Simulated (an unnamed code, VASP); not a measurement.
RbCl in VASP and in the unnamed code

The input INCAR:

```
SYSTEM = RbCl
ALGO     = Normal         ! electronic algorithm
EDIFF    = 1E-6           ! SCF threshold, eV
ENCUT    = 500            ! plane-wave cutoff, eV
GGA      = PS             ! functional
GGA_COMPAT= .FALSE.      
ISIF     = 2              ! what is computed and relaxed
ISMEAR   = -1             ! smearing method
IVDW     = 12             ! dispersion correction
LASPH    = .TRUE.         ! aspherical terms in the spheres
LCHARG   = .FALSE.        ! write CHGCAR
LREAL    = .FALSE.        ! projectors in reciprocal space
LWAVE    = .FALSE.        ! write WAVECAR
NBANDS   = 15             ! bands
NELM     = 120            ! most SCF steps
PREC     = Accurate       ! precision mode
SIGMA    = 0.05           ! smearing width, eV
```

Contents of KPOINTS:

```
k-points
0
G
  7 7 7
  0 0 0
```

Contents of POSCAR:

```
RbCl
1.0
    0.0000000000      3.3382123806      3.3382123806
    3.3382123806      0.0000000000      3.3382123806
    3.3382123806      3.3382123806      0.0000000000
Rb Cl
1 1
Direct
    0.0000000000      0.0000000000      0.0000000000
    0.5000000000      0.5000000000      0.5000000000
```

The input input.yaml:

```yaml
crystal:
  lattice:
    - [0.0, 3.3382123806, 3.3382123806]
    - [3.3382123806, 0.0, 3.3382123806]
    - [3.3382123806, 3.3382123806, 0.0]
  atoms:
    - { symbol: Rb, position: [0.0, 0.0, 0.0] }
    - { symbol: Cl, position: [0.5, 0.5, 0.5] }
kpoints:
  mp_grid: { grid: [7, 7, 7] }
scf:
  occupations: { method: fermi_dirac, width: 0.05 }
hamiltonian:
  xc: pbesol
  dispersion: d3bj
  pseudopotentials: { kind: all_electron, lapw: { basis_error: 0.001 } }
output:
  forces: true
  stress: true
  eigenvalues: true
```

Change from the starting cell: volume scaled by 1.06.

Alike in both runs: task single point; functional PBEsol; dispersion D3(BJ); k mesh 7 × 7 × 7; occupations fermi-dirac, width 0.05 eV; no spin polarisation.

|  | VASP | unnamed code |
| --- | --- | --- |
| version | VASP 6.6.1 | unnamed code |
| potentials or method | VASP PAW PBE potentials, release 64 (Rb_sv, Cl), cutoff 500 eV | all-electron LAPW, scalar-relativistic |

|  | VASP | unnamed code | unnamed code less VASP |
| --- | --- | --- | --- |
| gap on the k mesh at the Fermi level (eV) | 4.72 | 4.73 | +0.003 |
| least direct gap on the mesh (eV) | 4.72 | 4.73 | +0.003 |
| pressure (GPa) | -1.7 | -1.7 | 0.00 |

VASP's potentials were made for PBE, not for PBEsol. The unnamed code ran all-electron here, and VASP with PAW potentials.

Time and hardware:

- unnamed code: 2.8 s of wall time on 1 thread of an Arm Neoverse V2, started by `dft run input.yaml --threads 1 --pin off --max-ram 3072MiB --backend cpu --events-out ev --progress --plain --runs-dir out`.

Each time is that of a single run on a host shared with other jobs, which can slow it. A time includes anything else that the run computed. The unnamed code was a development build. These times show the scale of the cost.
